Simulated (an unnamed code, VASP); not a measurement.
**Two plane-wave programs on Ti8Al23**

INCAR

```
SYSTEM = Ti8Al23
PREC     = Accurate       ! precision mode
ENCUT    = 520            ! plane-wave cutoff, eV
EDIFF    = 1E-7           ! SCF threshold, eV
ISMEAR   = 1              ! smearing method
SIGMA    = 0.1            ! smearing width, eV
LREAL    = Auto         
LASPH    = .True.         ! aspherical terms in the spheres
NELM     = 80             ! most SCF steps
ALGO     = Normal         ! electronic algorithm
ISIF     = 2              ! what is computed and relaxed
LWAVE    = .False.        ! write WAVECAR
LCHARG   = .True.         ! write CHGCAR
GGA      = PE             ! functional
LELF     = .True.         ! ELF
LVHAR    = .True.       
NBANDS   = 104            ! bands
```

KPOINTS

```
regular mesh
0
Gamma
  3 3 3
  0 0 0
```

POSCAR

```
Ti8Al23
1.0
    7.6895028900      0.0000000000      0.0000000000
    0.0000000000      7.6895028900      0.0000000000
    0.0000000000      0.0000000000      8.6237151300
Ti Al
8 23
Direct
    0.0002043500      0.0007330500     -0.0001324500
    0.2497360900      0.2498651400      0.4990240300
    0.0003111400      0.4984838700     -0.0002348800
    0.2514093800      0.7497472300      0.5009065900
    0.5001644800     -0.0011244000      0.0015017000
    0.7511740300      0.2498031700      0.4991698100
    0.5002509100      0.5005269900      0.0013642600
    0.7493489100      0.7498123700      0.5009646600
    0.0004287300     -0.0015152700      0.4999840700
    0.2512035500      0.2496691600      0.0059858700
    0.0005499600      0.2497784300      0.2520700200
    0.2505198800     -0.0000008300      0.7503492000
    0.0003627300      0.2497571000      0.7531392800
    0.2509032200      0.0001881500      0.2503358900
    0.0004046700      0.5011354800      0.5000573200
    0.2488667400      0.7497382200      0.0007390300
    0.0004071200      0.7496885200      0.2504420200
    0.2506169200      0.4994984800      0.7503008200
    0.0002575600      0.7497200300      0.7504269800
    0.2508161500      0.4995001900      0.2502516000
    0.5004390300      0.0007080000      0.4947787100
    0.7492252000      0.2496525000      0.0062398900
    0.7499826800      0.0002075100      0.7503382700
    0.5002453200      0.2497075500      0.7502923000
    0.7501488900      0.0001061400      0.2504333000
    0.5005298700      0.4989464800      0.4948688800
    0.7515973100      0.7496067900      0.0005414700
    0.5004737000      0.7496992000      0.2485356100
    0.7499078600      0.4994650000      0.7503861300
    0.5002952600      0.7498380100      0.7476701700
    0.7500559700      0.4993698400      0.2501755400
```

Input for the unnamed code:

```yaml
crystal:
  lattice:
    - [7.68950289, 0.0, 0.0]
    - [0.0, 7.68950289, 0.0]
    - [0.0, 0.0, 8.62371513]
  atoms:
    - { symbol: Ti, position: [0.00020435, 0.00073305, -0.00013245] }
    - { symbol: Ti, position: [0.24973609, 0.24986514, 0.49902403] }
    - { symbol: Al, position: [0.00042873, -0.00151527, 0.49998407] }
    - { symbol: Al, position: [0.25120355, 0.24966916, 0.00598587] }
    - { symbol: Al, position: [0.00054996, 0.24977843, 0.25207002] }
    - { symbol: Al, position: [0.25051988, -8.3e-07, 0.7503492] }
    - { symbol: Al, position: [0.00036273, 0.2497571, 0.75313928] }
    - { symbol: Al, position: [0.25090322, 0.00018815, 0.25033589] }
    - { symbol: Ti, position: [0.00031114, 0.49848387, -0.00023488] }
    - { symbol: Ti, position: [0.25140938, 0.74974723, 0.50090659] }
    - { symbol: Al, position: [0.00040467, 0.50113548, 0.50005732] }
    - { symbol: Al, position: [0.24886674, 0.74973822, 0.00073903] }
    - { symbol: Al, position: [0.00040712, 0.74968852, 0.25044202] }
    - { symbol: Al, position: [0.25061692, 0.49949848, 0.75030082] }
    - { symbol: Al, position: [0.00025756, 0.74972003, 0.75042698] }
    - { symbol: Al, position: [0.25081615, 0.49950019, 0.2502516] }
    - { symbol: Ti, position: [0.50016448, -0.0011244, 0.0015017] }
    - { symbol: Ti, position: [0.75117403, 0.24980317, 0.49916981] }
    - { symbol: Al, position: [0.50043903, 0.000708, 0.49477871] }
    - { symbol: Al, position: [0.7492252, 0.2496525, 0.00623989] }
    - { symbol: Al, position: [0.74998268, 0.00020751, 0.75033827] }
    - { symbol: Al, position: [0.50024532, 0.24970755, 0.7502923] }
    - { symbol: Al, position: [0.75014889, 0.00010614, 0.2504333] }
    - { symbol: Ti, position: [0.50025091, 0.50052699, 0.00136426] }
    - { symbol: Ti, position: [0.74934891, 0.74981237, 0.50096466] }
    - { symbol: Al, position: [0.50052987, 0.49894648, 0.49486888] }
    - { symbol: Al, position: [0.75159731, 0.74960679, 0.00054147] }
    - { symbol: Al, position: [0.5004737, 0.7496992, 0.24853561] }
    - { symbol: Al, position: [0.74990786, 0.499465, 0.75038613] }
    - { symbol: Al, position: [0.50029526, 0.74983801, 0.74767017] }
    - { symbol: Al, position: [0.75005597, 0.49936984, 0.25017554] }
basis:
  ecutwfc: 420
  xc_grid: 2
hamiltonian:
  xc: pbe
  pseudopotentials: { kind: paw, paw: { folder: soft_1 } }
kpoints:
  mp_grid: { grid: [3, 3, 3] }
scf:
  occupations: { method: methfessel_paxton, width: 0.1 }
  max_iter: 190
output:
  forces: true
  eigenvalues: true
checkpoint:
  write: "../q0.start.mesh.run"
  compress: false
  write_wavefunctions: false
  write_every: 100000
```

Alike in both runs: task single point; functional PBE; k mesh 3 × 3 × 3; occupations methfessel-paxton of order 1, width 0.1 eV; no spin polarisation.

```csv
,VASP,unnamed code
version,VASP 6.6.1,unnamed code
potentials or method,"VASP PAW PBE potentials, release 64 (Ti_sv, Al)",plane-wave PAW DFT
plane-wave cutoff (eV),520,420
valence electrons in the cell,165,165
```

The unnamed code gave:

```
rms of the force components (eV/Å) : 0.031
```

Problem. Estimate VASP's values.

Solution. rms of the force components (eV/Å): 0.032.

With one functional, cell and mesh, what is left measures potentials, basis and numerics.

Cost of the runs:

- unnamed code: 21 s of wall time on 4 threads of an Intel Xeon Platinum 8375C (Ice Lake), started by `dft run input.yaml --threads 4 --pin off --max-ram 9420MiB --backend cpu --events-out ev --progress --plain --runs-dir out`.

Each time is that of a single run on a shared host, so it is rough. A time includes anything else that the run computed. The unnamed code was a development build. These times show the scale of the cost.
